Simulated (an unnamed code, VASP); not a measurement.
**WSe2: VASP beside the unnamed code**

File INCAR:

```
SYSTEM = WSe2
PREC = Accurate
ENCUT = 520
EDIFF = 1E-7
ISMEAR = -1
SIGMA = 0.02
LREAL = .FALSE.
LASPH = .TRUE.
NELM = 150
ALGO = Normal
ISIF = 2
LWAVE = .FALSE.
LCHARG = .FALSE.
MAGMOM = 0 0 0 0 0 0 0 0 0 0 0 0 0 0 0 0 0 0
LORBIT = 11
LSORBIT = .TRUE.
GGA_COMPAT = .FALSE.
LORBMOM = .TRUE.
LMAXMIX = 4
GGA = PE
NBANDS = 68
KPAR = 4
```

Contents of KPOINTS:

```
Automatic mesh
0
G
  12 12 2
  0 0 0
```

The input POSCAR:

```
WSe2
1.0
    3.2996664743      0.0000000000      0.0000000000
   -1.6498332372      2.8575949908      0.0000000000
    0.0000000000      0.0000000000     13.1486200163
W Se
2 4
Direct
    0.3333333333      0.6666666667      0.2500000000
    0.6666666667      0.3333333333      0.7500000000
    0.3333333333      0.6666666667      0.6233390951
    0.6666666667      0.3333333333      0.1233390951
    0.3333333333      0.6666666667      0.8766609049
    0.6666666667      0.3333333333      0.3766609049
```

Input for the unnamed code:

```yaml
crystal:
  lattice:
    - [3.2996664743, 0.0, 0.0]
    - [-1.6498332372, 2.8575949908, 0.0]
    - [0.0, 0.0, 13.1486200163]
  atoms:
    - { symbol: W, position: [0.3333333333, 0.6666666667, 0.25] }
    - { symbol: W, position: [0.6666666667, 0.3333333333, 0.75] }
    - { symbol: Se, position: [0.3333333333, 0.6666666667, 0.6233390951] }
    - { symbol: Se, position: [0.6666666667, 0.3333333333, 0.1233390951] }
    - { symbol: Se, position: [0.3333333333, 0.6666666667, 0.8766609049] }
    - { symbol: Se, position: [0.6666666667, 0.3333333333, 0.3766609049] }
kpoints:
  mp_grid: { grid: [12, 12, 2] }
  band_path:
    path:
      - [0.0, 0.0, 0.0]
      - [0.5, 0.0, 0.0]
      - [0.3333333333, 0.3333333333, 0.0]
      - [0.0, 0.0, 0.5]
      - [0.5, 0.0, 0.5]
      - [0.3333333333, 0.3333333333, 0.5]
      - [0.179687, 0.179688, 0.0]
    npoints: 1
hamiltonian:
  xc: pbe
scf:
  occupations: { method: fermi_dirac, width: 0.02 }
  n_extra_bands: 10
magnetization:
  noncollinear: true
  spin_orbit: true
output:
  forces: true
  stress: true
  eigenvalues: true
```

Alike in both runs: task single point; functional PBE; k mesh 12 × 12 × 2; occupations fermi-dirac, width 0.02 eV; non-collinear spin, spin-orbit coupling.

|  | VASP | unnamed code |
| --- | --- | --- |
| version | VASP 6.6.1 | unnamed code |
| potentials or method | VASP PAW PBE potentials, release 64 (W_sv, Se) | plane waves, PAW |
| plane-wave cutoff (eV) | 520 | 420 |
| valence electrons in the cell | 52 | 92 |

VASP gave:

* pressure (GPa): 3.9
* traceless stress, the component that is largest in VASP (GPa): 1.14
* rms of the force components (eV/Å): 0.168

Task: Which values does the unnamed code return?

Result: Pressure (GPa): 3.4; traceless stress, the component that is largest in VASP (GPa): 1.11; rms of the force components (eV/Å): 0.134.

Atom by atom the forces differ by 0.034 eV/Å (rms over components). VASP's potentials hold 52 valence electrons a cell and the unnamed code's 92, so a difference there can come from the potentials and not from the codes.

How long it took:

- unnamed code: 36 s of wall time on 4 threads of an Intel Xeon Platinum 8259CL (Skylake/Cascade Lake), started by `dft run input.yaml --threads 4 --pin off --max-ram 9216MiB --backend cpu --events-out ev --progress --plain --runs-dir out`.

Each run was timed once on a host shared with other jobs, which can slow it. A run may also have computed things that aren't shown. The unnamed code was a development build.
